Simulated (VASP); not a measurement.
# BeTe2 (Pa-3) in VASP: relaxation of cell and atoms with PBE

Aim: the relaxation of cell and atoms of BeTe2 with PBE.

Everything below comes from runs of VASP 6.6.1. Logs are shortened: lines on timing, memory, paths and dates and some standing lists are left out, and cuts for length are marked.

**1. The cell of the first run**

Symmetry: Pa-3, No. 205, cubic system. Conventional cell: a = 6.532 Å, b = 6.532 Å, c = 6.532 Å, α = 90.00°, β = 90.00°, γ = 90.00°. Within 3.6 Å of Be (site symmetry -3) lie 6 Te at 2.71 Å. Te (site symmetry 3) has 3 Be at 2.71 Å and 7 Te at 2.80 to 3.66 Å within 3.7 Å.

**2. Relaxation of cell and atoms, PBE**

Contents of INCAR:

```
SYSTEM = BeTe2
PREC     = Accurate       ! precision mode
ENCUT    = 600            ! plane-wave cutoff, eV
EDIFF    = 1E-6           ! SCF threshold, eV
ISMEAR   = 0              ! smearing method
SIGMA    = 0.1            ! smearing width, eV
LREAL    = .False.        ! projectors in reciprocal space
LASPH    = .True.         ! aspherical terms in the spheres
NELM     = 80             ! most SCF steps
ALGO     = Normal         ! electronic algorithm
ISIF     = 3              ! what is computed and relaxed
LWAVE    = .False.        ! write WAVECAR
LCHARG   = .False.        ! write CHGCAR
GGA      = PE             ! functional
IBRION   = 2              ! ionic algorithm
NSW      = 100            ! ionic steps
EDIFFG   = -0.01          ! ionic threshold
```

Contents of KPOINTS:

```
Automatic mesh
0
Gamma
  6 6 6
  0 0 0
```

Contents of POSCAR:

```
BeTe2
1.0
    6.5321108145      0.0000000000      0.0000000000
    0.0000000000      6.5321108145      0.0000000000
    0.0000000000      0.0000000000      6.5321108145
Be Te
4 8
Direct
    0.0000000000      0.0000000000      0.0000000000
    0.5000000000      0.0000000000      0.5000000000
    0.5000000000      0.5000000000      0.0000000000
    0.0000000000      0.5000000000      0.5000000000
    0.8763124973      0.1236875027      0.6236875027
    0.1236875027      0.8763124973      0.3763124973
    0.1236875027      0.6236875027      0.8763124973
    0.8763124973      0.3763124973      0.1236875027
    0.6236875027      0.8763124973      0.1236875027
    0.3763124973      0.1236875027      0.8763124973
    0.6236875027      0.6236875027      0.6236875027
    0.3763124973      0.3763124973      0.3763124973
```

Potentials or basis: VASP PAW PBE potentials, release 64 (Be, Te).

Started as:

```sh
$ cat potpaw_PBE.64/Be/POTCAR potpaw_PBE.64/Te/POTCAR > POTCAR
$ mpirun -np 1 vasp_std > vasp.out
```

OUTCAR:

```text
SYSTEM = BeTe2
   PREC = Accurate
   ENCUT = 600
   EDIFF = 1E-6
   ISMEAR = 0
   LREAL = .False.
   LASPH = .True.
   NELM = 80
   ISIF = 3
   GGA = PE
   IBRION = 2
   NSW = 100
   EDIFFG = -0.01

 ion  position               nearest neighbor table
   1  0.000  0.000  0.000-   5 2.71   6 2.71   7 2.71   8 2.71   9 2.71  10 2.71
   2  0.500  0.000  0.500-   5 2.71   6 2.71   9 2.71  10 2.71  11 2.71  12 2.71
   3  0.500  0.500  0.000-   7 2.71   8 2.71   9 2.71  10 2.71  11 2.71  12 2.71
   4  0.000  0.500  0.500-   5 2.71   6 2.71   7 2.71   8 2.71  11 2.71  12 2.71
   5  0.876  0.124  0.624-   1 2.71   2 2.71   4 2.71   6 2.80   8 3.66  10 3.66  11 3.66   8 3.66
                            11 3.66  10 3.66
   6  0.124  0.876  0.376-   1 2.71   2 2.71   4 2.71   5 2.80   7 3.66   9 3.66  12 3.66   7 3.66
                            12 3.66   9 3.66
   7  0.124  0.624  0.876-   1 2.71   3 2.71   4 2.71   8 2.80   6 3.66  10 3.66  11 3.66   6 3.66
                            10 3.66  11 3.66
   8  0.876  0.376  0.124-   1 2.71   3 2.71   4 2.71   7 2.80   5 3.66   9 3.66  12 3.66   5 3.66
                             9 3.66  12 3.66
   9  0.624  0.876  0.124-   1 2.71   2 2.71   3 2.71  10 2.80   8 3.66   6 3.66  11 3.66  11 3.66
                             8 3.66   6 3.66
  10  0.376  0.124  0.876-   1 2.71   2 2.71   3 2.71   9 2.80   7 3.66   5 3.66  12 3.66  12 3.66
                             7 3.66   5 3.66
  11  0.624  0.624  0.624-   2 2.71   3 2.71   4 2.71  12 2.80   7 3.66   9 3.66   5 3.66   9 3.66
                             5 3.66   7 3.66
  12  0.376  0.376  0.376-   2 2.71   3 2.71   4 2.71  11 2.80   8 3.66  10 3.66   6 3.66  10 3.66
                             6 3.66   8 3.66

  LATTYP: Found a simple cubic cell.
 ALAT       =     6.5321108145

  Lattice vectors:

 A1 = (   6.5321108145,   0.0000000000,   0.0000000000)
 A2 = (   0.0000000000,   6.5321108145,   0.0000000000)
 A3 = (   0.0000000000,   0.0000000000,   6.5321108145)

Analysis of symmetry for initial positions (statically):
=====================================================================
 Subroutine PRICEL returns:
 Original cell was already a primitive cell.

 Routine SETGRP: Setting up the symmetry group for a
 simple cubic supercell.

 Subroutine GETGRP returns: Found 24 space group operations
 (whereof  6 operations were pure point group operations)
 out of a pool of 48 trial point group operations.

The static configuration has the point symmetry S_6 .
 The point group associated with its full space group is T_h .

[... 211 lines left out ...]
      0.80794      4.07400      5.72417         0.014435      0.014435     -0.014435
      5.72417      2.45811      0.80794        -0.014435     -0.014435      0.014435
      4.07400      5.72417      0.80794         0.014435     -0.014435      0.014435
      2.45811      0.80794      5.72417        -0.014435      0.014435     -0.014435
      4.07400      4.07400      4.07400         0.014435      0.014435      0.014435
      2.45811      2.45811      2.45811        -0.014435     -0.014435     -0.014435
 -----------------------------------------------------------------------------------
    total drift:                               -0.000000     -0.000000     -0.000000

  FREE ENERGIE OF THE ION-ELECTRON SYSTEM (eV)
  ---------------------------------------------------
  free  energy   TOTEN  =       -39.9489563320 eV

  energy  without entropy=      -39.9470828045  energy(sigma->0) =      -39.94801957

--------------------------------------- Ionic step        2  -------------------------------------------

 number of electron      55.9999997 magnetization

 Free energy of the ion-electron system (eV)
  ---------------------------------------------------
  ext. energy  EPLUGINS =         0.00000000
  ---------------------------------------------------
  free energy    TOTEN  =       -39.94912157 eV

  energy without entropy =      -39.94722289  energy(sigma->0) =      -39.94817223

 E-fermi :   7.4091     XC(G=0):  -9.7695

 val. band max:        7.3129883343   @ k =   0.5000   0.0000   0.0000
 cond. band min:       7.5223689151   @ k =   0.5000   0.5000   0.5000
 fundamental gap:      0.2093805809
 Fermi energy:         7.4090580919

 k-point     1 :       0.0000    0.0000    0.0000
  band No.  band energies     occupation
      1      -6.5414      2.00000
      2      -4.6795      2.00000
      3      -4.6795      2.00000
      4      -4.6795      2.00000
      5      -3.6661      2.00000
      6      -3.6661      2.00000
[... 901 lines left out ...]
     34      10.3784      0.00000
     35      10.3784      0.00000

------------------------ aborting loop because EDIFF is reached ----------------------------------------

  FORCE on cell =-STRESS in cart. coord.  units (eV):
  Direction    XX          YY          ZZ          XY          YZ          ZX
  --------------------------------------------------------------------------------------
  -------------------------------------------------------------------------------------
  Total       -0.0818322     -0.0818322     -0.0818322      0.0000000      0.0000000      0.0000000
  in kB       -0.4696267     -0.4696267     -0.4696267      0.0000000      0.0000000      0.0000000
  external PRESSURE =      -0.4696267 kB  Pullay stress =       0.0000000 kB

 VOLUME and BASIS-vectors are now :
 -----------------------------------------------------------------------------
  energy-cutoff  :      600.00
  volume of cell :      279.18
      direct lattice vectors                 reciprocal lattice vectors
     6.535729040 -0.000000000 -0.000000000     0.153005119 -0.000000000 -0.000000000
     0.000000000  6.535729040  0.000000000     0.000000000  0.153005119  0.000000000
     0.000000000 -0.000000000  6.535729040     0.000000000 -0.000000000  0.153005119

 POSITION                                       TOTAL-FORCE (eV/Angst)
 -----------------------------------------------------------------------------------
      0.00000      6.53573      6.53573         0.000000      0.000000     -0.000000
      3.26786      6.53573      3.26786         0.000000      0.000000     -0.000000
      3.26786      3.26786      6.53573         0.000000      0.000000     -0.000000
      0.00000      3.26786      3.26786         0.000000      0.000000     -0.000000
      5.72664      0.80908      4.07695        -0.001584      0.001584      0.001584
      0.80908      5.72664      2.45878         0.001584     -0.001584     -0.001584
      0.80908      4.07695      5.72664         0.001584      0.001584     -0.001584
      5.72664      2.45878      0.80908        -0.001584     -0.001584      0.001584
      4.07695      5.72664      0.80908         0.001584     -0.001584      0.001584
      2.45878      0.80908      5.72664        -0.001584      0.001584     -0.001584
      4.07695      4.07695      4.07695         0.001584      0.001584      0.001584
      2.45878      2.45878      2.45878        -0.001584     -0.001584     -0.001584
 -----------------------------------------------------------------------------------
    total drift:                                0.000000      0.000000     -0.000000

  FREE ENERGIE OF THE ION-ELECTRON SYSTEM (eV)
  ---------------------------------------------------
  free  energy   TOTEN  =       -39.9491215735 eV

  energy  without entropy=      -39.9472228863  energy(sigma->0) =      -39.94817223

 reached required accuracy - stopping structural energy minimisation
```

OSZICAR:

```text
N       E                     dE             d eps       ncg     rms          rms(c)
DAV:   1     0.266919431526E+03    0.26692E+03   -0.23082E+04  1680   0.148E+03
DAV:   2    -0.105153938273E+02   -0.27743E+03   -0.27096E+03  2019   0.198E+02
DAV:   3    -0.394401481982E+02   -0.28925E+02   -0.28306E+02  2152   0.760E+01
[... 14 lines left out ...]
DAV:   2    -0.399492238425E+02    0.17735E-03   -0.85886E-04  1961   0.120E-01    0.702E-02
DAV:   3    -0.399491563795E+02    0.67463E-04   -0.10429E-04  1991   0.377E-02    0.253E-02
DAV:   4    -0.399491268426E+02    0.29537E-04   -0.30838E-05  1984   0.178E-02    0.131E-02
DAV:   5    -0.399491211349E+02    0.57077E-05   -0.60655E-06  1679   0.853E-03    0.156E-02
DAV:   6    -0.399491215735E+02   -0.43856E-06   -0.38999E-07   954   0.306E-03
   2 F= -.39949122E+02 E0= -.39948172E+02  d E =-.165242E-03
```

CONTCAR:

```text
BeTe2
   1.00000000000000
     6.5357290397271823   -0.0000000000000000   -0.0000000000000000
     0.0000000000000000    6.5357290397271823    0.0000000000000000
     0.0000000000000000   -0.0000000000000000    6.5357290397271823
  Be              Te
     4     8
Direct
     0.0000000000000000    1.0000000000000000    1.0000000000000000
     0.5000000000000000    1.0000000000000000    0.5000000000000000
     0.5000000000000000    0.5000000000000000    1.0000000000000000
     0.0000000000000000    0.5000000000000000    0.5000000000000000
     0.8762058858033184    0.1237941141966816    0.6237941141966816
     0.1237941141966816    0.8762058858033184    0.3762058858033184
     0.1237941141966816    0.6237941141966816    0.8762058858033184
     0.8762058858033184    0.3762058858033184    0.1237941141966816
     0.6237941141966816    0.8762058858033184    0.1237941141966816
     0.3762058858033184    0.1237941141966816    0.8762058858033184
     0.6237941141966816    0.6237941141966816    0.6237941141966816
     0.3762058858033184    0.3762058858033184    0.3762058858033184

  0.00000000E+00  0.00000000E+00  0.00000000E+00
  0.00000000E+00  0.00000000E+00  0.00000000E+00
  0.00000000E+00  0.00000000E+00  0.00000000E+00
  0.00000000E+00  0.00000000E+00  0.00000000E+00
  0.00000000E+00  0.00000000E+00  0.00000000E+00
  0.00000000E+00  0.00000000E+00  0.00000000E+00
  0.00000000E+00  0.00000000E+00  0.00000000E+00
  0.00000000E+00  0.00000000E+00  0.00000000E+00
  0.00000000E+00  0.00000000E+00  0.00000000E+00
  0.00000000E+00  0.00000000E+00  0.00000000E+00
  0.00000000E+00  0.00000000E+00  0.00000000E+00
  0.00000000E+00  0.00000000E+00  0.00000000E+00
```

Run time: 5.2 min. Hardware: 1 thread of Intel Xeon 6975P-C (Granite Rapids), shared host; peak memory 0.55 GiB.

What came out:

```
Free energy                           : -39.9491 eV
Relaxed volume                        : 23.26 Å³/atom
Relaxed cell                          : a = 6.536 Å, b = 6.536 Å, c = 6.536 Å, α = 90.00°, β = 90.00°, γ = 90.00°
Space group after relaxing (to 0.1 Å) : Pa-3 (No. 205)
Energy gained by relaxing             : 0.0 meV/atom
Ionic steps                           : 2
Pressure after relaxing               : 0.0 GPa
Band gap on the k mesh                : zero (bands 28 and 29 overlap by 0.02 eV)
```

Forces on the atoms (eV/Å):
```
Be   0.000  0.000  0.000
Be   0.000  0.000  0.000
Be   0.000  0.000  0.000
Be   0.000  0.000  0.000
Te  -0.002  0.002  0.002
Te   0.002 -0.002 -0.002
Te   0.002  0.002 -0.002
Te  -0.002 -0.002  0.002
Te   0.002 -0.002  0.002
Te  -0.002  0.002 -0.002
Te   0.002  0.002  0.002
Te  -0.002 -0.002 -0.002
```

The path:
```tsv
step	energy change (eV)	largest force (eV/Å)	pressure (GPa)	volume (Å³)
1	0.0000	0.0250	0.08	278.72
2	-0.0002	0.0027	-0.05	279.18
```

Final structure:
```cif
data_structure
_symmetry_space_group_name_H-M 'P 1'
_symmetry_Int_Tables_number 1
_cell_length_a 6.5357
_cell_length_b 6.5357
_cell_length_c 6.5357
_cell_angle_alpha 90.000
_cell_angle_beta 90.000
_cell_angle_gamma 90.000
_cell_volume 279.18
loop_
_atom_site_label
_atom_site_type_symbol
_atom_site_fract_x
_atom_site_fract_y
_atom_site_fract_z
_atom_site_occupancy
Be1 Be 0.00000 0.00000 0.00000 1
Be2 Be 0.50000 0.00000 0.50000 1
Be3 Be 0.50000 0.50000 0.00000 1
Be4 Be 0.00000 0.50000 0.50000 1
Te1 Te 0.87621 0.12379 0.62379 1
Te2 Te 0.12379 0.87621 0.37621 1
Te3 Te 0.12379 0.62379 0.87621 1
Te4 Te 0.87621 0.37621 0.12379 1
Te5 Te 0.62379 0.87621 0.12379 1
Te6 Te 0.37621 0.12379 0.87621 1
Te7 Te 0.62379 0.62379 0.62379 1
Te8 Te 0.37621 0.37621 0.37621 1
```

Levels at points of the mesh, in eV from the Fermi level:
| k point | band 24 | band 25 | band 26 | band 27 | band 28 | band 29 | band 30 | band 31 | band 32 | band 33 |
| --- | --- | --- | --- | --- | --- | --- | --- | --- | --- | --- |
| (0.00, 0.00, 0.00) | -1.23 | -1.23 | -1.23 | -0.22 | -0.12 | -0.12 | 1.88 | 2.06 | 2.06 | 2.06 |
| (0.50, 0.00, 0.00) | -2.05 | -1.38 | -1.38 | -0.10 | -0.10 | 0.62 | 0.62 | 1.05 | 1.05 | 2.84 |
| (0.50, 0.50, 0.00) | -1.93 | -1.60 | -1.60 | -1.60 | -1.60 | 0.79 | 0.79 | 0.79 | 0.79 | 2.30 |
| (0.50, 0.50, 0.50) | -2.51 | -1.72 | -1.72 | -1.72 | -1.72 | 0.11 | 0.11 | 0.11 | 0.11 | 2.97 |

Caveat: semilocal functionals underestimate gaps, and a narrow one can read as zero; spin-orbit coupling is left out, which moves the levels of the heavy elements.

The gap in the log of VASP goes by the Fermi energy; the results here count the filled bands.